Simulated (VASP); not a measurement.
# Y (Fm-3m) in VASP: single point with LDA

Aim: the single point of Y with LDA.

Everything below comes from runs of VASP 6.6.1. Logs are shortened: lines on timing, memory, paths and dates and some standing lists are left out, and cuts for length are marked.

### 1 The cell of the first run

It takes space group Fm-3m (No. 225, cubic). Conventional cell: a = 4.905 Å, b = 4.905 Å, c = 4.905 Å, α = 90.00°, β = 90.00°, γ = 90.00°. Y (site symmetry m-3m) has 12 Y at 3.47 Å within 4.6 Å.

This isn't the form of Y at room conditions, which is hcp.

### 2 Single point, LDA

Input file INCAR:

```
  ALGO = Normal
  EDIFF = 1E-6
  ENCUT = 500
  GGA = CA
  GGA_COMPAT = False
  ISIF = 2
  ISMEAR = -1
  LASPH = True
  LCHARG = True
  LELF = True
  LREAL = False
  LVHAR = True
  LWAVE = False
  NBANDS = 12
  NELM = 120
  PREC = Accurate
  SIGMA = 0.08
```

Input file KPOINTS:

```
k-points
0
Gamma
  14 14 14
```

Input file POSCAR:

```
Y
1.0
    0.0000000000      2.4523475953      2.4523475953
    2.4523475953      0.0000000000      2.4523475953
    2.4523475953      2.4523475953      0.0000000000
Y
1
Direct
    0.0000000000      0.0000000000      0.0000000000
```

Potentials or basis: VASP PAW LDA potentials, release 64 (Y_sv).

Run with:

```sh
$ cat potpaw_LDA.64/Y_sv/POTCAR > POTCAR
$ mpirun -np 1 vasp_std > vasp.out
```

OUTCAR:

```text
EDIFF = 1E-6
   ENCUT = 500
   GGA = CA
   ISIF = 2
   ISMEAR = -1
   LASPH = True
   LREAL = False
   NELM = 120
   PREC = Accurate

 ion  position               nearest neighbor table
   1  0.000  0.000  0.000-

  LATTYP: Found a face centered cubic cell.
 ALAT       =     4.9046951906

  Lattice vectors:

 A1 = (   0.0000000000,   2.4523475953,   2.4523475953)
 A2 = (   2.4523475953,   0.0000000000,   2.4523475953)
 A3 = (   2.4523475953,   2.4523475953,   0.0000000000)

Analysis of symmetry for initial positions (statically):
=====================================================================
 Subroutine PRICEL returns:
 Original cell was already a primitive cell.

 Routine SETGRP: Setting up the symmetry group for a
 face centered cubic supercell.

 Subroutine GETGRP returns: Found 48 space group operations
 (whereof 48 operations were pure point group operations)
 out of a pool of 48 trial point group operations.

The static configuration has the point symmetry O_h .

Analysis of symmetry for dynamics (positions and initial velocities):
=====================================================================
 Subroutine PRICEL returns:
 Original cell was already a primitive cell.

 Routine SETGRP: Setting up the symmetry group for a
 face centered cubic supercell.

 Subroutine GETGRP returns: Found 48 space group operations
 (whereof 48 operations were pure point group operations)
 out of a pool of 48 trial point group operations.

The dynamic configuration has the point symmetry O_h .

 Subroutine INISYM returns: Found 48 space group operations
 (whereof 48 operations are pure point group operations),
 and found     1 'primitive' translations

----------------------------------------------------------------------------------------

                                     Primitive cell

  volume of cell :      29.4969

  direct lattice vectors                    reciprocal lattice vectors
     0.000000000  2.452347595  2.452347595    -0.203886268  0.203886268  0.203886268
     2.452347595  0.000000000  2.452347595     0.203886268 -0.203886268  0.203886268
     2.452347595  2.452347595  0.000000000     0.203886268  0.203886268 -0.203886268

  length of vectors
     3.468143229  3.468143229  3.468143229     0.353141376  0.353141376  0.353141376

  position of ions in fractional coordinates (direct lattice)
     0.000000000  0.000000000  0.000000000

  ion indices of the primitive-cell ions
   primitive index   ion index
                 1           1

[... 82 lines left out ...]
   NELECT =      11.0000    total number of electrons
   NUPDOWN=      -1.0000    fix difference up-down
   EMIN   =  10.00;   EMAX   =-10.00  energy-range for DOS
   EFERMI =   0.00;   METHOD = LEGACY
   ISMEAR =    -1;   SIGMA  =   0.08  broadening in eV -4-tet -1-fermi 0-gaus
   EFERMI_NEDOS =   21; number of points for ismear=-14 and -15
   IALGO  =     38    algorithm
   IMIX   =      4    mixing-type and parameters
     AMIX     =   0.40;   BMIX     =  1.00
     AMIX_MAG =   1.60;   BMIX_MAG =  1.00
  volume/ion in A,a.u.               =      29.50       199.05
  Fermi-wavevector in a.u.,A,eV,Ry     =   1.178366  2.226790 18.892335  1.388547
  Thomas-Fermi vector in A             =   2.314697
   LORBIT       =      0    0 simple, 1 ext, 2 COOP (PROOUT), +10 PAW based schemes
   GGA     = CA    functional components
   LHFCALC =     F    Hartree Fock is set to
   AEXX    =    0.0000 exact exchange contribution
   IVDW    =     0    specifies the selected vdW correction
   LEPSILON=     F    determine dielectric tensor
   LRPA    =     F    only Hartree local field effects (RPA)
 non-spin polarized calculation
  energy-cutoff  :      500.00
  volume of cell :       29.50
 maximum number of plane-waves:       760
 NGX is ok and might be reduce to    28

 number of electron      11.0000001 magnetization

 Free energy of the ion-electron system (eV)
  ---------------------------------------------------
  ext. energy  EPLUGINS =         0.00000000
  ---------------------------------------------------
  free energy    TOTEN  =        -6.95384240 eV

  energy without entropy =       -6.92454056  energy(sigma->0) =       -6.93919148

 E-fermi :   3.4203     XC(G=0): -10.0657

 val. band max:        3.4198185131   @ k =  -0.3571   0.4286   0.2143
 cond. band min:       3.4251998203   @ k =   0.4286   0.2857   0.1429
 fundamental gap:      0.0053813072
 Fermi energy:         3.4203280767

 k-point     1 :       0.0000    0.0000    0.0000
  band No.  band energies     occupation
      1     -38.8041      2.00000
      2     -18.5319      2.00000
      3     -18.5319      2.00000
      4     -18.5319      2.00000
      5      -1.4603      2.00000
      6       5.2506      0.00000
      7       5.2506      0.00000
      8       5.2506      0.00000
      9       7.4993      0.00000
     10       7.4993      0.00000
     11      12.7365      0.00000
     12      16.2636      0.00000
[... 331 lines left out ...]
 k-point    24 :       0.2857    0.1429    0.0000
  band No.  band energies     occupation
      1     -38.7435      2.00000
      2     -18.9388      2.00000
      3     -18.6387      2.00000
      4     -18.6310      2.00000
      5       0.3389      2.00000
      6       3.8082      0.01555
      7       5.2533      0.00000
      8       5.9729      0.00000
      9       6.8553      0.00000
     10       8.1769      0.00000
     11      14.1522      0.00000
     12      16.1653      0.00000

 [... further k-points ...]

------------------------ aborting loop because EDIFF is reached ----------------------------------------

  FORCE on cell =-STRESS in cart. coord.  units (eV):
  Direction    XX          YY          ZZ          XY          YZ          ZX
  --------------------------------------------------------------------------------------
  -------------------------------------------------------------------------------------
  Total       -0.0378097     -0.0378097     -0.0378097     -0.0000000     -0.0000000      0.0000000
  in kB       -2.0537033     -2.0537033     -2.0537033     -0.0000000     -0.0000000      0.0000000
  external PRESSURE =      -2.0537033 kB  Pullay stress =       0.0000000 kB

 VOLUME and BASIS-vectors are now :
 -----------------------------------------------------------------------------
  energy-cutoff  :      500.00
  volume of cell :       29.50
      direct lattice vectors                 reciprocal lattice vectors
     0.000000000  2.452347595  2.452347595    -0.203886268  0.203886268  0.203886268
     2.452347595  0.000000000  2.452347595     0.203886268 -0.203886268  0.203886268
     2.452347595  2.452347595  0.000000000     0.203886268  0.203886268 -0.203886268

 POSITION                                       TOTAL-FORCE (eV/Angst)
 -----------------------------------------------------------------------------------
      0.00000      0.00000      0.00000         0.000000     -0.000000      0.000000
 -----------------------------------------------------------------------------------
    total drift:                               -0.000000     -0.000000     -0.000000

  FREE ENERGIE OF THE ION-ELECTRON SYSTEM (eV)
  ---------------------------------------------------
  free  energy   TOTEN  =        -6.9538423952 eV

  energy  without entropy=       -6.9245405613  energy(sigma->0) =       -6.93919148
```

It took 34 s on 1 thread of Intel Xeon 8481C, shared host; peak memory 0.18 GiB.

What came out:

```yaml
Free_energy: -6.9538 eV
Pressure: -0.2 GPa
Band_gap_on_the_k_mesh: zero (an odd number of electrons rules out a gap without spin polarisation)
```

Levels at points of the mesh, in eV from the Fermi level:
| k point | band 1 | band 2 | band 3 | band 4 | band 5 | band 6 | band 7 | band 8 | band 9 | band 10 |
| --- | --- | --- | --- | --- | --- | --- | --- | --- | --- | --- |
| (0.00, 0.00, 0.00) | -42.22 | -21.95 | -21.95 | -21.95 | -4.88 | 1.83 | 1.83 | 1.83 | 4.08 | 4.08 |
| (0.50, 0.00, 0.00) | -42.12 | -22.75 | -22.05 | -22.05 | -2.12 | 1.01 | 1.64 | 1.64 | 5.75 | 5.75 |
| (0.50, 0.50, 0.00) | -42.09 | -22.70 | -22.23 | -22.23 | -1.99 | -1.09 | 2.61 | 5.76 | 6.24 | 6.24 |
